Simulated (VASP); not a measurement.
# ScAl2Sb2As (P6/mmm) in VASP: single point with PBE

Aim: the single point of ScAl2Sb2As with PBE.

Program: VASP 6.6.1. These are calculated values, not measurements. Logs are shortened: lines on timing, memory, paths and dates and some standing lists are left out, and cuts for length are marked.

## 1. The cell of the first run

It takes space group P6/mmm (No. 191, hexagonal). Conventional cell: a = 5.332 Å, b = 5.332 Å, c = 5.681 Å, α = 90.00°, β = 90.00°, γ = 120.00°. Within 3.7 Å of Sc (site symmetry 6/mmm) lie 2 As at 2.84 Å and 6 Al at 3.08 Å. Within 3.7 Å of Al (site symmetry -6m2) lie 2 Sb at 2.84 Å and 3 Al at 3.08 Å and 3 Sc at 3.08 Å. Within 3.7 Å of Sb (site symmetry -6m2) lie 2 Al at 2.84 Å and 3 Sb at 3.08 Å and 3 As at 3.08 Å. As (site symmetry 6/mmm) has 2 Sc at 2.84 Å and 6 Sb at 3.08 Å within 3.7 Å.

## 2. Single point, PBE

INCAR reads:

```
PREC = Accurate
ENCUT = 500
EDIFF = 1E-6
ISMEAR = 0
SIGMA = 0.1
LREAL = F
LASPH = T
NELM = 120
ALGO = Normal
ISIF = 2
LWAVE = F
LCHARG = T
GGA = PE
LELF = T
LVHAR = T
NBANDS = 25
GGA_COMPAT = F
```

KPOINTS reads:

```
Automatic mesh
0
Gamma
  12 12 8
```

POSCAR reads:

```
ScAl2Sb2As
1.0
    5.3319299876      0.0000000000      0.0000000000
   -2.6659649938      4.6175868204      0.0000000000
    0.0000000000      0.0000000000      5.6809726342
Sc Al Sb As
1 2 2 1
Direct
    0.0000000000      0.0000000000      0.0000000000
    0.3333333333      0.6666666667      0.0000000000
    0.6666666667      0.3333333333      0.0000000000
    0.3333333333      0.6666666667      0.5000000000
    0.6666666667      0.3333333333      0.5000000000
    0.0000000000      0.0000000000      0.5000000000
```

Potentials or basis: VASP PAW PBE potentials, release 64 (Sc_sv, Al, Sb, As).

Launch:

```console
> cat potpaw_PBE.64/Sc_sv/POTCAR potpaw_PBE.64/Al/POTCAR potpaw_PBE.64/Sb/POTCAR potpaw_PBE.64/As/POTCAR > POTCAR
> mpirun -np 1 vasp_std > vasp.out
```

OUTCAR:

```text
PREC = Accurate
   ENCUT = 500
   EDIFF = 1E-6
   ISMEAR = 0
   LREAL = F
   LASPH = T
   NELM = 120
   ISIF = 2
   GGA = PE

 ion  position               nearest neighbor table
   1  0.000  0.000  0.000-   6 2.84   6 2.84   2 3.08   3 3.08   2 3.08   3 3.08   3 3.08   2 3.08

   2  0.333  0.667  0.000-   4 2.84   4 2.84   3 3.08   3 3.08   1 3.08   1 3.08   1 3.08   3 3.08

   3  0.667  0.333  0.000-   5 2.84   5 2.84   2 3.08   2 3.08   1 3.08   1 3.08   1 3.08   2 3.08

   4  0.333  0.667  0.500-   2 2.84   2 2.84   5 3.08   5 3.08   6 3.08   6 3.08   6 3.08   5 3.08

   5  0.667  0.333  0.500-   3 2.84   3 2.84   4 3.08   4 3.08   6 3.08   6 3.08   6 3.08   4 3.08

   6  0.000  0.000  0.500-   1 2.84   1 2.84   5 3.08   4 3.08   4 3.08   5 3.08   5 3.08   4 3.08

  LATTYP: Found a hexagonal cell.
 ALAT       =     5.3319299876
 C/A-ratio  =     1.0654627213

  Lattice vectors:

 A1 = (   5.3319299876,   0.0000000000,   0.0000000000)
 A2 = (  -2.6659649938,   4.6175868204,   0.0000000000)
 A3 = (   0.0000000000,   0.0000000000,   5.6809726342)

Analysis of symmetry for initial positions (statically):
=====================================================================
 Subroutine PRICEL returns:
 Original cell was already a primitive cell.

 Routine SETGRP: Setting up the symmetry group for a
 hexagonal supercell.

 Subroutine GETGRP returns: Found 24 space group operations
 (whereof 24 operations were pure point group operations)
 out of a pool of 24 trial point group operations.

The static configuration has the point symmetry D_6h.

Analysis of symmetry for dynamics (positions and initial velocities):
=====================================================================
 Subroutine PRICEL returns:
 Original cell was already a primitive cell.

 Routine SETGRP: Setting up the symmetry group for a
 hexagonal supercell.

 Subroutine GETGRP returns: Found 24 space group operations
 (whereof 24 operations were pure point group operations)
 out of a pool of 24 trial point group operations.

The dynamic configuration has the point symmetry D_6h.

 Subroutine INISYM returns: Found 24 space group operations
 (whereof 24 operations are pure point group operations),
 and found     1 'primitive' translations

----------------------------------------------------------------------------------------

                                     Primitive cell

  volume of cell :     139.8692

  direct lattice vectors                    reciprocal lattice vectors
     5.331929988  0.000000000  0.000000000     0.187549349  0.108281667  0.000000000
    -2.665964994  4.617586820  0.000000000     0.000000000  0.216563335  0.000000000
     0.000000000  0.000000000  5.680972634     0.000000000  0.000000000  0.176026196

  length of vectors
     5.331929988  5.331929988  5.680972634     0.216563335  0.216563335  0.176026196

  position of ions in fractional coordinates (direct lattice)
     0.000000000  0.000000000  0.000000000
     0.333333333  0.666666667  0.000000000
     0.666666667  0.333333333  0.000000000
     0.333333333  0.666666667  0.500000000
     0.666666667  0.333333333  0.500000000
     0.000000000  0.000000000  0.500000000

  ion indices of the primitive-cell ions
   primitive index   ion index
                 1           1
                 2           2
                 3           3
                 4           4
                 5           5
                 6           6

----------------------------------------------------------------------------------------

 KPOINTS: Automatic mesh

Automatic generation of k-mesh.
 Grid dimensions read from file:
 generate k-points for:   12   12    8

 Generating k-lattice:

  Cartesian coordinates                     Fractional coordinates (reciprocal lattice)
     0.015629112  0.009023472  0.000000000     0.083333333  0.000000000  0.000000000
     0.000000000  0.018046945  0.000000000     0.000000000  0.083333333  0.000000000
     0.000000000  0.000000000  0.022003274     0.000000000  0.000000000  0.125000000

  Length of vectors
     0.018046945  0.018046945  0.022003274

  Shift w.r.t. Gamma in fractional coordinates (k-lattice)
     0.000000000  0.000000000  0.000000000

 Subroutine IBZKPT returns following result:
 ===========================================

 Found     95 irreducible k-points:

 Following reciprocal coordinates:
            Coordinates               Weight
  0.000000  0.000000  0.000000      1.000000
  0.083333  0.000000  0.000000      6.000000
  0.166667  0.000000  0.000000      6.000000
  0.250000 -0.000000  0.000000      6.000000
  0.333333  0.000000  0.000000      6.000000
  0.416667 -0.000000  0.000000      6.000000
[... 16 lines left out ...]
  0.250000 -0.000000  0.125000     12.000000
  0.333333  0.000000  0.125000     12.000000
 [... further k-points ...]
   k-points           NKPTS =     95   k-points in BZ     NKDIM =     95   number of bands    NBANDS=     25
   number of dos      NEDOS =    301   number of ions     NIONS =      6
   total plane-waves  NPLWV =  67200
   dimension x,y,z NGX =    40 NGY =   40 NGZ =   42
   dimension x,y,z NGXF=    80 NGYF=   80 NGZF=   84
   ions per type =               1   2   2   1
   NGX,Y,Z   is equivalent  to a cutoff of  12.47, 12.47, 12.29 a.u.
   NGXF,Y,Z  is equivalent  to a cutoff of  24.94, 24.94, 24.58 a.u.
 SYSTEM =  unknown system
   PREC   = accura    normal or accurate (medium, high low for compatibility)
   ISTART =      0    job   : 0-new  1-cont  2-samecut
   ICHARG =      2    charge: 1-file 2-atom 10-const
   ISPIN  =      1    spin polarized calculation?
   LNONCOLLINEAR =      F non collinear calculations
   LSORBIT =      F    spin-orbit coupling
   LASPH  =      T    aspherical Exc in radial PAW
   ENCUT  =  500.0 eV  36.75 Ry    6.06 a.u.   9.72  9.72 10.36*2*pi/ulx,y,z
   NELM   =    120;   NELMIN=  2; NELMDL= -5     # of ELM steps
   EDIFF  = 0.1E-05   stopping-criterion for ELM
   LREAL  =      F    real-space projection
   EDIFFG = 0.1E-04   stopping-criterion for IOM
   NSW    =      0    number of steps for IOM
   IBRION =     -1    ionic relax: 0-MD 1-quasi-New 2-CG
   NFREE  =      0    steps in history (QN), initial steepest desc. (CG)
   ISIF   =      2    stress and relaxation
   ISYM   =      2    0-nonsym 1-usesym 2-fastsym
   POTIM  = 0.5000    time-step for ionic-motion
   TEBEG  =    0.0;   TEEND  =   0.0 temperature during run
   PSTRESS=    0.0 pullay stress
   NELECT =      32.0000    total number of electrons
   NUPDOWN=      -1.0000    fix difference up-down
   EMIN   =  10.00;   EMAX   =-10.00  energy-range for DOS
   EFERMI =   0.00;   METHOD = LEGACY
   ISMEAR =     0;   SIGMA  =   0.10  broadening in eV -4-tet -1-fermi 0-gaus
   EFERMI_NEDOS =   21; number of points for ismear=-14 and -15
   IALGO  =     38    algorithm
   IMIX   =      4    mixing-type and parameters
     AMIX     =   0.40;   BMIX     =  1.00
     AMIX_MAG =   1.60;   BMIX_MAG =  1.00
  volume/ion in A,a.u.               =      23.31       157.31
  Fermi-wavevector in a.u.,A,eV,Ry     =   1.001269  1.892124 13.640379  1.002540
  Thomas-Fermi vector in A             =   2.133680
   LORBIT       =      0    0 simple, 1 ext, 2 COOP (PROOUT), +10 PAW based schemes
   GGA     = PE    functional components
   LHFCALC =     F    Hartree Fock is set to
   AEXX    =    0.0000 exact exchange contribution
   IVDW    =     0    specifies the selected vdW correction
   LEPSILON=     F    determine dielectric tensor
   LRPA    =     F    only Hartree local field effects (RPA)
 non-spin polarized calculation
 Gauss-broadening in eV      SIGMA  =   0.10
  energy-cutoff  :      500.00
  volume of cell :      139.87
 maximum number of plane-waves:      3579
 NGX is ok and might be reduce to    40

 number of electron      31.9999996 magnetization

 Free energy of the ion-electron system (eV)
  ---------------------------------------------------
  ext. energy  EPLUGINS =         0.00000000
  ---------------------------------------------------
  free energy    TOTEN  =       -26.43119665 eV

  energy without entropy =      -26.41938026  energy(sigma->0) =      -26.42528845

 E-fermi :   6.3723     XC(G=0):  -9.8922

 val. band max:        6.3526143170   @ k =   0.3333   0.3333   0.3750
 cond. band min:       6.3758049809   @ k =   0.3333   0.0833   0.2500
 fundamental gap:      0.0231906640
 Fermi energy:         6.3723183432

 k-point     1 :       0.0000    0.0000    0.0000
  band No.  band energies     occupation
      1     -43.8664      2.00000
      2     -22.4817      2.00000
      3     -22.4817      2.00000
      4     -22.4704      2.00000
      5      -6.2912      2.00000
      6      -2.2129      2.00000
[... 17 lines left out ...]
     24      10.0553      0.00000
     25      10.0553      0.00000

 k-point     2 :       0.0833    0.0000    0.0000
  band No.  band energies     occupation
      1     -43.8664      2.00000
      2     -22.4818      2.00000
      3     -22.4818      2.00000
      4     -22.4704      2.00000
      5      -6.2447      2.00000
      6      -2.2924      2.00000
[... 17 lines left out ...]
     24      10.2365      0.00000
     25      10.2382      0.00000

 k-point     3 :       0.1667    0.0000    0.0000
  band No.  band energies     occupation
      1     -43.8664      2.00000
      2     -22.4821      2.00000
      3     -22.4818      2.00000
      4     -22.4704      2.00000
      5      -6.1056      2.00000
      6      -2.5273      2.00000
[... 17 lines left out ...]
     24      10.4618      0.00000
     25      10.6688      0.00000

 k-point     4 :       0.2500   -0.0000    0.0000
  band No.  band energies     occupation
      1     -43.8664      2.00000
      2     -22.4825      2.00000
      3     -22.4819      2.00000
      4     -22.4704      2.00000
      5      -5.8762      2.00000
      6      -2.9218      2.00000
[... 17 lines left out ...]
     24       9.8984      0.00000
     25      10.7242      0.00000

 k-point     5 :       0.3333    0.0000    0.0000
  band No.  band energies     occupation
      1     -43.8664      2.00000
      2     -22.4828      2.00000
      3     -22.4820      2.00000
      4     -22.4704      2.00000
      5      -5.5624      2.00000
      6      -3.4440      2.00000
[... 17 lines left out ...]
     24       9.0280      0.00000
     25      10.3918      0.00000

 k-point     6 :       0.4167   -0.0000    0.0000
  band No.  band energies     occupation
      1     -43.8664      2.00000
      2     -22.4831      2.00000
      3     -22.4820      2.00000
      4     -22.4703      2.00000
      5      -5.1849      2.00000
      6      -3.9882      2.00000
[... 17 lines left out ...]
     24       9.2916      0.00000
     25       9.4711      0.00000
[... 393 lines left out ...]
 k-point    21 :       0.0833    0.0000    0.1250
  band No.  band energies     occupation
      1     -43.8664      2.00000
      2     -22.4818      2.00000
      3     -22.4817      2.00000
      4     -22.4705      2.00000
      5      -6.2232      2.00000
      6      -2.2637      2.00000
[... 17 lines left out ...]
     24      10.0500      0.00000
     25      10.0727      0.00000

 k-point    22 :       0.1667    0.0000    0.1250
  band No.  band energies     occupation
      1     -43.8664      2.00000
      2     -22.4821      2.00000
      3     -22.4818      2.00000
      4     -22.4705      2.00000
      5      -6.0842      2.00000
      6      -2.5001      2.00000
[... 17 lines left out ...]
     24      10.3321      0.00000
     25      10.4336      0.00000

 k-point    23 :       0.2500   -0.0000    0.1250
  band No.  band energies     occupation
      1     -43.8664      2.00000
      2     -22.4825      2.00000
      3     -22.4819      2.00000
      4     -22.4705      2.00000
      5      -5.8550      2.00000
      6      -2.8969      2.00000
[... 17 lines left out ...]
     24       9.8308      0.00000
     25      10.7962      0.00000

 k-point    24 :       0.3333    0.0000    0.1250
  band No.  band energies     occupation
      1     -43.8664      2.00000
      2     -22.4828      2.00000
      3     -22.4820      2.00000
      4     -22.4705      2.00000
      5      -5.5414      2.00000
      6      -3.4211      2.00000
[... 17 lines left out ...]
     24       9.0830      0.00000
     25      10.3219      0.00000

 [... further k-points ...]
[... 5 lines left out ...]
  --------------------------------------------------------------------------------------
  -------------------------------------------------------------------------------------
  Total       -0.0085566     -0.0085566      0.1372274     -0.0000000     -0.0000000      0.0000000
  in kB       -0.0980142     -0.0980142      1.5719152     -0.0000000     -0.0000000      0.0000000
  external PRESSURE =       0.4586289 kB  Pullay stress =       0.0000000 kB

 VOLUME and BASIS-vectors are now :
 -----------------------------------------------------------------------------
  energy-cutoff  :      500.00
  volume of cell :      139.87
      direct lattice vectors                 reciprocal lattice vectors
     5.331929988  0.000000000  0.000000000     0.187549349  0.108281667  0.000000000
    -2.665964994  4.617586820  0.000000000     0.000000000  0.216563335  0.000000000
     0.000000000  0.000000000  5.680972634     0.000000000  0.000000000  0.176026196

 POSITION                                       TOTAL-FORCE (eV/Angst)
 -----------------------------------------------------------------------------------
      0.00000      0.00000      0.00000         0.000000      0.000000     -0.000000
     -0.00000      3.07839      0.00000        -0.000000     -0.000000      0.000000
      2.66596      1.53920      0.00000         0.000000      0.000000     -0.000000
     -0.00000      3.07839      2.84049        -0.000000      0.000000     -0.000000
      2.66596      1.53920      2.84049         0.000000     -0.000000     -0.000000
      0.00000      0.00000      2.84049         0.000000      0.000000     -0.000000
 -----------------------------------------------------------------------------------
    total drift:                                0.000000      0.000000      0.000000

  FREE ENERGIE OF THE ION-ELECTRON SYSTEM (eV)
  ---------------------------------------------------
  free  energy   TOTEN  =       -26.4311966482 eV

  energy  without entropy=      -26.4193802573  energy(sigma->0) =      -26.42528845
```

Wall time 4.5 min (1 thread of Intel Xeon 8481C, shared host); peak memory 0.5 GiB.

What came out:

* Free energy: -26.4312 eV
* Pressure: 0.0 GPa
* Band gap on the k mesh: zero (bands 16 and 17 overlap by 1.67 eV)

Levels at points of the mesh, in eV from the Fermi level:
```
           k point  band 13  band 14  band 15  band 16  band 17  band 18  band 19  band 20
(0.00, 0.00, 0.00)    -3.47    -1.07    -0.62    -0.62    -0.51     0.32     0.83     0.83
(0.50, 0.00, 0.00)    -1.36    -1.24    -0.55    -0.41     0.33     0.46     0.50     1.50
(0.00, 0.00, 0.50)    -2.81    -2.60    -1.60    -1.60     0.11     1.00     1.00     1.13
(0.50, 0.00, 0.50)    -0.81    -0.59    -0.41     0.56     0.83     0.84     0.95     1.06
```

Caveat: spin-orbit coupling is left out, which moves the levels of the heavy elements.

The gap in the log of VASP goes by the Fermi energy; the results here count the filled bands.